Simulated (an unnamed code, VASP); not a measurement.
# One calculation of CdP, two programs

Contents of INCAR:

```
SYSTEM = CdP
PREC = Accurate
ENCUT = 600
EDIFF = 1E-6
ISMEAR = 0
SIGMA = 0.1
LREAL = .False.
LASPH = .True.
NELM = 80
ALGO = Normal
ISIF = 3
LWAVE = .False.
LCHARG = .False.
GGA = PE
IBRION = 2
NSW = 90
EDIFFG = -0.04
```

Contents of KPOINTS:

```
regular mesh
0
Gamma
  6 6 6
  0 0 0
```

POSCAR

```
CdP
1.0
    1.8268540934     -7.3352893597      0.0000000000
    1.8268540934      7.3352893597      0.0000000000
    0.0000000000      0.0000000000      3.1533903989
Cd P
2 2
Direct
    0.8214359816      0.1785640184      0.7500000000
    0.1785640184      0.8214359816      0.2500000000
    0.5516804083      0.4483195917      0.7500000000
    0.4483195917      0.5516804083      0.2500000000
```

Input for the unnamed code:

```yaml
crystal:
  lattice:
    - [1.8268540934, -7.3352893597, 0.0]
    - [1.8268540934, 7.3352893597, 0.0]
    - [0.0, 0.0, 3.1533903989]
  atoms:
    - { symbol: Cd, position: [0.8214359816, 0.1785640184, 0.75] }
    - { symbol: Cd, position: [0.1785640184, 0.8214359816, 0.25] }
    - { symbol: P, position: [0.5516804083, 0.4483195917, 0.75] }
    - { symbol: P, position: [0.4483195917, 0.5516804083, 0.25] }
basis:
  ecutwfc: 420
kpoints:
  mp_grid: { grid: [6, 6, 6] }
hamiltonian:
  xc: pbe
scf:
  occupations: { method: gaussian, width: 0.1 }
  lower_state_search: "off"
output:
  forces: true
  stress: true
  eigenvalues: true
relax:
  adjacent_minimum: "off"
  f_tol: 0.04
  max_steps: 70
  cell: { stress_tol: 0.4 }
```

Alike in both runs: task relaxation of cell and atoms; functional PBE; k mesh 6 × 6 × 6; occupations gaussian, width 0.1 eV; no spin polarisation.

|  | VASP | unnamed code |
| --- | --- | --- |
| version | VASP 6.6.1 | unnamed code |
| potentials or method | VASP PAW PBE potentials, release 64 (Cd, P) | scalar-relativistic, plane waves, PAW |
| plane-wave cutoff (eV) | 600 | 420 |
| valence electrons in the cell | 34 | 50 |

The unnamed code gave:

```
gap on the k mesh at the Fermi level, each at its own relaxed structure (eV)  : none
relaxed volume (Å³/atom)                                                      : 21.36
relaxed length of the cell vector where the two differ most in proportion (Å) : 7.687
```

Problem. Estimate VASP's values.

Solution. gap on the k mesh at the Fermi level, each at its own relaxed structure (eV): none; relaxed volume (Å³/atom): 21.49; relaxed length of the cell vector where the two differ most in proportion (Å): 7.706.

A gap of «none» marks a metal or a gap that the smearing closes. VASP's potentials hold 34 valence electrons a cell and the unnamed code's 50, so a difference there can come from the potentials and not from the codes.

How long it took:

- unnamed code: 34 s of wall time on 1 thread of an Intel Xeon Platinum 8488C (Sapphire Rapids), started by `dft run input.yaml --threads 1 --pin off --max-ram 2560MiB --backend cpu --events-out ev --progress --plain --runs-dir out`.

Each time is that of a single run on a shared host, so it is rough. The unnamed code's time covers its whole relaxation, of 6 steps. The unnamed code was a development build.
